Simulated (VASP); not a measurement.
# ZrO2 (I4/mmm) in VASP: dielectric tensor with r2SCAN

Aim: the dielectric tensor of ZrO2 with r2SCAN.

Everything below comes from runs of VASP 6.6.1. Logs are shortened: lines on timing, memory, paths and dates and some standing lists are left out, and cuts for length are marked.

### Step 1. The cell of the first run

The structure is tetragonal, space group I4/mmm (No. 139). Conventional cell: a = 3.707 Å, b = 3.707 Å, c = 5.039 Å, α = 90.00°, β = 90.00°, γ = 90.00°. Zr (site symmetry 4/mmm) has 8 O at 2.24 Å within 3.0 Å. O (site symmetry -4m2) has 4 Zr at 2.24 Å and 6 O at 2.52 to 2.62 Å within 3.0 Å.

### Step 2. Dielectric tensor, r2SCAN (epitaxial xy strain +3.0%)

INCAR reads:

```
PREC = Accurate
ENCUT = 580
EDIFF = 1E-8
ISMEAR = 0
SIGMA = 0.01
LREAL = F
LASPH = T
NELM = 120
ALGO = Normal
ISIF = 2
LWAVE = F
LCHARG = F
METAGGA = R2SCAN
LMIXTAU = T
LCALCEPS = T
GGA_COMPAT = F
```

KPOINTS reads:

```
Automatic mesh
0
Gamma
  8 8 8
```

POSCAR reads:

```
ZrO2
1.0
    0.0000000000      2.6210549933      2.5196149172
    2.6210549933      0.0000000000      2.5196149172
    2.6210549933      2.6210549933      0.0000000000
Zr O
1 2
Direct
    0.0000000000      0.0000000000      0.0000000000
    0.2500000000      0.2500000000      0.2500000000
    0.7500000000      0.7500000000      0.7500000000
```

Potentials or basis: VASP PAW PBE potentials, release 64 (Zr_sv, O).

The run is started by

```console
$ cat potpaw_PBE.64/Zr_sv/POTCAR potpaw_PBE.64/O/POTCAR > POTCAR
$ mpirun -np 1 vasp_std > vasp.out
```

OUTCAR:

```text
PREC = Accurate
   ENCUT = 580
   EDIFF = 1E-8
   ISMEAR = 0
   LREAL = F
   LASPH = T
   NELM = 120
   ISIF = 2
   METAGGA = R2SCAN

 ion  position               nearest neighbor table
   1  0.000  0.000  0.000-   3 2.24   3 2.24   2 2.24   3 2.24   2 2.24   2 2.24   3 2.24   2 2.24

   2  0.250  0.250  0.250-   1 2.24   1 2.24   1 2.24   1 2.24
   3  0.750  0.750  0.750-   1 2.24   1 2.24   1 2.24   1 2.24

  LATTYP: Found a body centered tetragonal cell.
 ALAT       =     3.7067315193
 C/A-ratio  =     1.3594806660

  Lattice vectors:

 A1 = (   0.0000000000,  -2.6210549933,  -2.5196149172)
 A2 = (   0.0000000000,   2.6210549933,  -2.5196149172)
 A3 = (   2.6210549933,   0.0000000000,   2.5196149172)

Analysis of symmetry for initial positions (statically):
=====================================================================
 Subroutine PRICEL returns:
 Original cell was already a primitive cell.

 Routine SETGRP: Setting up the symmetry group for a
 body centered tetragonal supercell.

 Subroutine GETGRP returns: Found 16 space group operations
 (whereof 16 operations were pure point group operations)
 out of a pool of 16 trial point group operations.

The static configuration has the point symmetry D_4h.

Analysis of symmetry for dynamics (positions and initial velocities):
=====================================================================
 Subroutine PRICEL returns:
 Original cell was already a primitive cell.

 Routine SETGRP: Setting up the symmetry group for a
 body centered tetragonal supercell.

 Subroutine GETGRP returns: Found 16 space group operations
 (whereof 16 operations were pure point group operations)
 out of a pool of 16 trial point group operations.

The dynamic configuration has the point symmetry D_4h.

 Subroutine INISYM returns: Found 16 space group operations
 (whereof 16 operations are pure point group operations),
 and found     1 'primitive' translations

----------------------------------------------------------------------------------------

                                     Primitive cell

  volume of cell :      34.6192

  direct lattice vectors                    reciprocal lattice vectors
[... 139 lines left out ...]
  free energy    TOTEN  =       -45.75530070 eV

  energy without entropy =      -45.75530070  energy(sigma->0) =      -45.75530070

 E-fermi :   6.8158     XC(G=0): -12.2517

 val. band max:        6.6758274116   @ k =   0.5000   0.5000   0.0000
 cond. band min:   10000.0000000000   @ k =   0.0000   0.0000   0.0000
 fundamental gap:   9993.3241725884
 Fermi energy:         6.8158029690

 k-point     1 :       0.0000    0.0000    0.0000
  band No.  band energies     occupation
      1     -43.4647      2.00000
      2     -20.5679      2.00000
      3     -20.5428      2.00000
      4     -20.5428      2.00000
      5     -12.5830      2.00000
      6     -10.2123      2.00000
[... 433 lines left out ...]
      3     -20.6397      2.00000
      4     -20.6124      2.00000
      5     -11.6116      2.00000
      6     -10.7532      2.00000
[... 8 lines left out ...]
     15   10000.0000      0.00000
     16   10000.0000      0.00000

 [... further k-points ...]

------------------------ aborting loop because EDIFF is reached ----------------------------------------

            Ionic dipole moment: p[ion]=(     0.00000     0.00000     0.00000 ) |e| Angst

 Total electronic dipole moment: p[elc]=(     0.00000     0.00000     0.00807 ) |e| Angst

 MACROSCOPIC STATIC DIELECTRIC TENSOR (including local field effects)
 ------------------------------------------------------
           5.478014     0.000000    -0.000000
          -0.000000     5.478014    -0.000000
           0.000000     0.000000     5.220027
 ------------------------------------------------------

 PIEZOELECTRIC TENSOR (including local field effects) (e Angst)
          XX          YY          ZZ          XY          YZ          ZX
  --------------------------------------------------------------------------------
  x     0.00000     0.00000     0.00000     0.00000     0.00000     0.00000
  y     0.00000     0.00000     0.00000     0.00000     0.00000     0.00000
  z     0.00000     0.00000     0.00000     0.00000     0.00000     0.00000

 PIEZOELECTRIC TENSOR (including local field effects) (C/m^2)
          XX          YY          ZZ          XY          YZ          ZX
  --------------------------------------------------------------------------------
  x     0.00000     0.00000     0.00000     0.00000     0.00000     0.00000
  y     0.00000     0.00000     0.00000     0.00000     0.00000     0.00000
  z     0.00000     0.00000     0.00000     0.00000     0.00000     0.00000

 BORN EFFECTIVE CHARGES (including local field effects) (in |e|, cummulative output)
 ---------------------------------------------------------------------------------
 ion    1
    1     5.75808    -0.00000     0.00000
    2     0.00000     5.75808    -0.00000
    3    -0.00000    -0.00000     5.48179
 ion    2
    1    -2.87904    -0.00000     0.00000
    2     0.00000    -2.87904    -0.00000
    3     0.00000     0.00000    -2.74090
 ion    3
    1    -2.87904    -0.00000    -0.00000
    2     0.00000    -2.87904    -0.00000
    3     0.00000     0.00000    -2.74090

  FORCE on cell =-STRESS in cart. coord.  units (eV):
  Direction    XX          YY          ZZ          XY          YZ          ZX
  --------------------------------------------------------------------------------------
  -------------------------------------------------------------------------------------
  Total       -3.6507323     -3.6507323      0.0150698      0.0000000      0.0000000     -0.0000000
  in kB     -168.9562038   -168.9562038      0.6974311      0.0000000      0.0000000     -0.0000000
  external PRESSURE =    -112.4049922 kB  Pullay stress =       0.0000000 kB

 VOLUME and BASIS-vectors are now :
 -----------------------------------------------------------------------------
  energy-cutoff  :      580.00
  volume of cell :       34.62
      direct lattice vectors                 reciprocal lattice vectors
     0.000000000  2.621054993  2.519614917    -0.190762880  0.190762880  0.198443023
     2.621054993  0.000000000  2.519614917     0.190762880 -0.190762880  0.198443023
     2.621054993  2.621054993  0.000000000     0.190762880  0.190762880 -0.198443023

 POSITION                                       TOTAL-FORCE (eV/Angst)
 -----------------------------------------------------------------------------------
      0.00000      0.00000      0.00000         0.000000      0.000000     -0.000000
      1.31053      1.31053      1.25981        -0.000000     -0.000000     -0.000000
      3.93158      3.93158      3.77942         0.000000      0.000000      0.000000
 -----------------------------------------------------------------------------------
    total drift:                                0.000000     -0.000000      0.000000

  FREE ENERGIE OF THE ION-ELECTRON SYSTEM (eV)
  ---------------------------------------------------
  free  energy   TOTEN  =       -45.7553006958 eV

  energy  without entropy=      -45.7553006958  energy(sigma->0) =      -45.75530070
```

OSZICAR:

```text
N       E                     dE             d eps       ncg     rms          rms(c)
DAV:   1     0.189900012290E+03    0.18990E+03   -0.15814E+04  1888   0.170E+03
DAV:   2    -0.521509140428E+02   -0.24205E+03   -0.23631E+03  2480   0.412E+02
DAV:   3    -0.616481707425E+02   -0.94973E+01   -0.94856E+01  2976   0.825E+01
[... 13 lines left out ...]
DMP:  12    -0.457553006096E+02   -0.75417E-07   -0.50346E-07  2400   0.495E-07   0.147E-06
DMP:  13    -0.457553006511E+02   -0.41516E-07   -0.28096E-07  2400   0.279E-07   0.815E-07
DMP:  14    -0.457553006746E+02   -0.23439E-07   -0.16124E-07  2400   0.160E-07   0.469E-07
DMP:  15    -0.457553006880E+02   -0.13446E-07   -0.92529E-08  2400   0.896E-08   0.273E-07
DMP:  16    -0.457553006958E+02   -0.77466E-08   -0.53516E-08  2400   0.513E-08   0.159E-07
   1 F= -.45755301E+02 E0= -.45755301E+02  d E =-.891573E-90
```

stdout:

```text
POSCAR found type information on POSCAR ZrO
 POSCAR found :  2 types and       3 ions
 scaLAPACK will be used
 -----------------------------------------------------------------------------
|                                                                             |
|                                                                             |
[... 117 lines left out ...]
dp_tot=( -0.942E-07 -0.772E-07  0.805E-02 )  diag[e(oo)]=(    ---      ---    5.20755 )
 p_tot=(  0.867E-07  0.113E-06  0.806E-02 )
dp_tot=( -0.970E-07 -0.799E-07  0.806E-02 )  diag[e(oo)]=(    ---      ---    5.21505 )
 final diagonalization full
 p_tot=(  0.863E-07  0.113E-06  0.807E-02 )
dp_tot=( -0.974E-07 -0.802E-07  0.807E-02 )  diag[e(oo)]=(    ---      ---    5.22003 )
```

Wall time 72 min (1 thread of Intel Xeon 6975P-C (Granite Rapids), shared host); peak memory 0.75 GiB.

Results:

```yaml
Band_gap_on_the_k_mesh: 3.25 eV (least direct gap 3.73 eV)
Electronic_dielectric_tensor_diagonal: 5.48, 5.48, 5.22
Born_charges_mean_of_the_diagonal: Zr +5.67; O -2.83 e
```

Levels at points of the mesh, in eV from the valence-band top:
| k point | band 9 | band 10 | band 11 | band 12 | band 13 | band 14 | band 15 | band 16 |
| --- | --- | --- | --- | --- | --- | --- | --- | --- |
| (0.00, 0.00, 0.00) | -5.31 | -0.99 | -0.99 | -0.48 | 3.25 | 3.54 | 6.54 | 9.03 |
| (0.50, 0.00, 0.00) | -2.79 | -2.73 | -1.95 | -1.90 | 3.91 | 4.05 | 5.84 | 8.20 |
| (0.50, 0.50, 0.00) | -3.45 | -1.85 | -1.85 | 0.00 | 3.80 | 4.68 | 5.94 | 7.20 |
| (0.50, 0.00, 0.50) | -3.30 | -2.02 | -1.34 | -0.42 | 3.69 | 4.74 | 5.46 | 6.87 |

Electronic dielectric tensor:
```
5.48 0.00 0.00
0.00 5.48 0.00
0.00 0.00 5.22
```

Born effective charge tensors (e):
atom 1, Zr
```
5.76 0.00 0.00
0.00 5.76 0.00
0.00 0.00 5.48
```
atom 2, O
```
-2.88  0.00  0.00
 0.00 -2.88  0.00
 0.00  0.00 -2.74
```
atom 3, O
```
-2.88  0.00  0.00
 0.00 -2.88  0.00
 0.00  0.00 -2.74
```

Dipole moments of the cell (e·Å, modulo the quantum): ionic 0.000, 0.000, 0.000; electronic 0.000, 0.000, 0.008

Caveat: the cell differs from its parent crystal (epitaxial xy strain +3.0%); the PAW data sets were made with another functional, which shifts forces and pressure a little.
